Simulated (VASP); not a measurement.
# VCrC2 (R-3m) in VASP: settings compared, part 3 of 3

VASP 6.6.1. The steps go on from the part before.

## Step 4: Single point, r2SCAN, collinear spin, ferromagnetic start

This run uses another cell than the first one, of 8.23 Å³/atom.

POSCAR

```
VCrC2
1.0
    1.4308148588      0.8260813439      4.6426360266
   -1.4308148588      0.8260813439      4.6426360266
    0.0000000000     -1.6521626877      4.6426360266
Cr V C
1 1 2
Direct
    0.5000000000      0.5000000000      0.5000000000
    0.0000000000      0.0000000000      0.0000000000
    0.2487590000      0.2487590000      0.2487590000
    0.7512410000      0.7512410000      0.7512410000
```

INCAR.step1

```
ALGO     = Normal         # electronic algorithm
EDIFF    = 1E-4           # SCF threshold, eV
ENCUT    = 520            # plane-wave cutoff, eV
GGA      = PE             # functional
ISMEAR   = -1             # smearing method
ISPIN    = 2              # spin polarisation
LASPH    = T              # aspherical terms in the spheres
LCHARG   = F              # write CHGCAR
LMAXMIX  = 4              # l up to which the mixer works
LREAL    = F              # projectors in reciprocal space
LWAVE    = T              # write WAVECAR
MAGMOM   = 3 2 0 0        # initial moments
NBANDS   = 28             # bands
NELM     = 150            # most SCF steps
PREC     = Accurate       # precision mode
SIGMA    = 0.05           # smearing width, eV
```

INCAR.step2

```
ALGO     = Normal         # electronic algorithm
EDIFF    = 1E-6           # SCF threshold, eV
ENCUT    = 520            # plane-wave cutoff, eV
ISIF     = 2              # what is computed and relaxed
ISMEAR   = -1             # smearing method
ISPIN    = 2              # spin polarisation
ISTART   = 1            
LASPH    = T              # aspherical terms in the spheres
LCHARG   = F              # write CHGCAR
LMAXMIX  = 4              # l up to which the mixer works
LMIXTAU  = T            
LORBIT   = 11             # projections on sites
LREAL    = F              # projectors in reciprocal space
LWAVE    = F              # write WAVECAR
MAGMOM   = 3 2 0 0        # initial moments
METAGGA  = R2SCAN         # meta-GGA
NBANDS   = 28             # bands
NELM     = 150            # most SCF steps
PREC     = Accurate       # precision mode
SIGMA    = 0.05           # smearing width, eV
```

KPOINTS

```
k-points
0
Gamma
  11 11 11
```

Potentials or basis: VASP PAW PBE potentials, release 64 (Cr_pv, V_sv, C).

Launch:

```sh
$ cat potpaw_PBE.64/Cr_pv/POTCAR potpaw_PBE.64/V_sv/POTCAR potpaw_PBE.64/C/POTCAR > POTCAR
$ cp INCAR.step1 INCAR
$ mpirun -np 1 vasp_std > vasp.out
$ cp INCAR.step2 INCAR
$ mpirun -np 1 vasp_std > vasp.out
```

OUTCAR:

```text
EDIFF = 1E-6
   ENCUT = 520
   ISIF = 2
   ISMEAR = -1
   ISPIN = 2
   ISTART = 1
   LASPH = T
   LORBIT = 11
   LREAL = F
   METAGGA = R2SCAN
   NELM = 150
   PREC = Accurate

 ion  position               nearest neighbor table
   1  0.500  0.500  0.500-   3 2.01   4 2.01   3 2.01   3 2.01   4 2.01   4 2.01   2 2.85   2 2.85
                             2 2.85   2 2.85   2 2.85   2 2.85
[... 1724 lines left out ...]
  energy-cutoff  :      520.00
  volume of cell :       32.92
      direct lattice vectors                 reciprocal lattice vectors
     1.430814859  0.826081344  4.642636027     0.349451221  0.201755757  0.071798291
    -1.430814859  0.826081344  4.642636027    -0.349451221  0.201755757  0.071798291
     0.000000000 -1.652162688  4.642636027     0.000000000 -0.403511513  0.071798291

 POSITION                                       TOTAL-FORCE (eV/Angst)
 -----------------------------------------------------------------------------------
      0.00000      0.00000      6.96395         0.000000      0.000000     -0.000000
      0.00000      0.00000      0.00000         0.000000      0.000000     -0.000000
      0.00000      0.00000      3.46469         0.000000      0.000000      0.038278
      0.00000      0.00000     10.46322         0.000000     -0.000000     -0.038278
 -----------------------------------------------------------------------------------
    total drift:                                0.000000      0.000000     -0.000000

  FREE ENERGIE OF THE ION-ELECTRON SYSTEM (eV)
  ---------------------------------------------------
  free  energy   TOTEN  =       -49.4908697583 eV

  energy  without entropy=      -49.4667868721  energy(sigma->0) =      -49.47882832

 total charge

# of ion       s       p       d       tot
------------------------------------------
    1        0.481   6.505   4.393  11.380
    2        2.280   6.371   3.240  11.891
    3        0.918   1.575   0.000   2.493
    4        0.918   1.575   0.000   2.493
--------------------------------------------------
tot          4.597  16.026   7.634  28.257

 magnetization (x)

# of ion       s       p       d       tot
------------------------------------------
    1       -0.000  -0.000  -0.003  -0.004
    2        0.000   0.000   0.002   0.002
    3        0.000   0.000   0.000   0.000
    4        0.000   0.000   0.000   0.000
--------------------------------------------------
tot         -0.000   0.000  -0.001  -0.001
```

OUTCAR.step1:

```text
EDIFF = 1E-4
   ENCUT = 520
   GGA = PE
   ISMEAR = -1
   ISPIN = 2
[... 1739 lines left out ...]
      0.00000      0.00000      6.96395         0.000000      0.000000      0.000000
      0.00000      0.00000      0.00000        -0.000000      0.000000      0.000000
      0.00000      0.00000      3.46469        -0.000000      0.000000      0.003163
      0.00000      0.00000     10.46322        -0.000000     -0.000000     -0.003163
 -----------------------------------------------------------------------------------
    total drift:                                0.000000      0.000000     -0.000000

  FREE ENERGIE OF THE ION-ELECTRON SYSTEM (eV)
  ---------------------------------------------------
  free  energy   TOTEN  =       -37.3573975071 eV

  energy  without entropy=      -37.3316762624  energy(sigma->0) =      -37.34453688
```

OSZICAR.step1:

```text
N       E                     dE             d eps       ncg     rms          rms(c)
DAV:   1     0.344444028253E+03    0.34444E+03   -0.17195E+04 16376   0.138E+03
DAV:   2    -0.272888570896E+02   -0.37173E+03   -0.34992E+03 16600   0.423E+02
DAV:   3    -0.476146119289E+02   -0.20326E+02   -0.19752E+02 17948   0.103E+02
DAV:   4    -0.479794544689E+02   -0.36484E+00   -0.36256E+00 18592   0.136E+01
DAV:   5    -0.479855243457E+02   -0.60699E-02   -0.60245E-02 18960   0.175E+00    0.504E+01
DAV:   6    -0.444553098644E+02    0.35302E+01   -0.59039E+01 18712   0.824E+01    0.293E+01
DAV:   7    -0.476661300317E+02   -0.32108E+01   -0.50415E+01 18364   0.857E+01    0.299E+01
DAV:   8    -0.381960622027E+02    0.94701E+01   -0.20293E+01 18068   0.437E+01    0.145E+01
DAV:   9    -0.374229726077E+02    0.77309E+00   -0.11888E+00 17656   0.112E+01    0.522E+00
DAV:  10    -0.373631625299E+02    0.59810E-01   -0.14461E-01 18972   0.332E+00    0.269E+00
DAV:  11    -0.373577321285E+02    0.54304E-02   -0.15485E-02 17712   0.116E+00    0.108E+00
DAV:  12    -0.373575041217E+02    0.22801E-03   -0.68330E-03 18092   0.523E-01    0.189E-01
DAV:  13    -0.373573790326E+02    0.12509E-03   -0.89879E-04 17440   0.212E-01    0.110E-01
DAV:  14    -0.373573975071E+02   -0.18475E-04   -0.53195E-05  9900   0.602E-02
   1 F= -.37357398E+02 E0= -.37344537E+02  d E =-.257212E-01  mag=     0.0295
```

Run time: 34 min. Hardware: 1 thread of AMD EPYC 9R45 (Zen 5), shared host; peak memory 0.43 GiB.

Results:

| Item | Value |
| --- | --- |
| Free energy | -49.4909 eV |
| Pressure | 16.8 GPa |
| Largest force | 0.038 eV/Å |
| Net moment | 0.00 μB per cell |
| Valence electrons inside the program's atomic spheres | Cr 11.38; V 11.89; C 2.49 |

Forces in eV/Å, atoms in the order of the input:
```
Cr   0.000  0.000  0.000
V    0.000  0.000  0.000
C    0.000  0.000  0.038
C    0.000  0.000 -0.038
```

Levels at points of the mesh, in eV from the Fermi level:
Spin up:
```tsv
k point	band 14	band 15	band 16	band 17	band 18	band 19	band 20	band 21
(0.00, 0.00, 0.00)	-1.65	-1.57	-0.67	-0.67	0.82	0.82	0.87	0.87
```
Spin down:
```
           k point  band 14  band 15  band 16  band 17  band 18  band 19  band 20  band 21
(0.00, 0.00, 0.00)    -1.65    -1.57    -0.67    -0.67     0.82     0.82     0.87     0.87
```

Caveat: the cell stands under pressure; the moments typed at the start vanished in this run; the PAW data sets were made with another functional, which shifts forces and pressure a little.

## Step 5: Single point, LDA, collinear spin, ferromagnetic start

This run uses another cell than the first one, of 8.76 Å³/atom.

INCAR

```
  PREC = Accurate
  ENCUT = 520
  EDIFF = 1E-6
  ISMEAR = -1
  SIGMA = 0.05
  LREAL = F
  LASPH = T
  NELM = 150
  ALGO = Normal
  ISIF = 2
  LWAVE = F
  LCHARG = F
  ISPIN = 2
  MAGMOM = 3 2 0 0
  LORBIT = 11
  LMAXMIX = 4
  GGA = CA
  NBANDS = 28
```

KPOINTS

```
Automatic mesh
0
Gamma
  11 11 11
```

POSCAR

```
VCrC2
1.0
    1.4606320425      0.8432963029      4.7393853233
   -1.4606320425      0.8432963029      4.7393853233
    0.0000000000     -1.6865926058      4.7393853233
Cr V C
1 1 2
Direct
    0.5000000000      0.5000000000      0.5000000000
    0.0000000000      0.0000000000      0.0000000000
    0.2487590000      0.2487590000      0.2487590000
    0.7512410000      0.7512410000      0.7512410000
```

Potentials or basis: VASP PAW LDA potentials, release 64 (Cr_pv, V_sv, C).

Launch:

```sh
$ cat potpaw_LDA.64/Cr_pv/POTCAR potpaw_LDA.64/V_sv/POTCAR potpaw_LDA.64/C/POTCAR > POTCAR
$ mpirun -np 1 vasp_std > vasp.out
```

Wall time 8.1 min (1 thread of AMD EPYC 9R45 (Zen 5), shared host); peak memory 0.35 GiB.

It converged, with:

```
Free energy                                           : -41.6212 eV
Pressure                                              : -18.1 GPa
Largest force                                         : 0.013 eV/Å
Net moment                                            : 0.00 μB per cell
Valence electrons inside the program's atomic spheres : Cr 11.12; V 11.80; C 2.40
```

Forces in eV/Å, atoms in the order of the input:
```
Cr   0.000  0.000  0.000
V    0.000  0.000  0.000
C    0.000  0.000 -0.013
C    0.000  0.000  0.013
```

Stress tensor (GPa, compression positive):
```
-18.03   0.00   0.00
  0.00 -18.03   0.00
  0.00   0.00 -18.13
```

Levels at points of the mesh, in eV from the Fermi level:
Spin up:
| k point | band 13 | band 14 | band 15 | band 16 | band 17 | band 18 | band 19 | band 20 | band 21 | band 22 |
| --- | --- | --- | --- | --- | --- | --- | --- | --- | --- | --- |
| (0.00, 0.00, 0.00) | -1.48 | -1.48 | -1.40 | -0.52 | -0.52 | 0.69 | 0.69 | 0.94 | 0.94 | 1.02 |
Spin down:
```csv
k point,band 13,band 14,band 15,band 16,band 17,band 18,band 19,band 20,band 21,band 22
"(0.00, 0.00, 0.00)",-1.48,-1.48,-1.40,-0.52,-0.52,0.69,0.69,0.94,0.94,1.02
```

Caveat: the cell stands under tension; an empty level that is flat over the whole mesh can mark a ghost state of the potentials, or a narrow d or f band; the moments typed at the start vanished in this run.
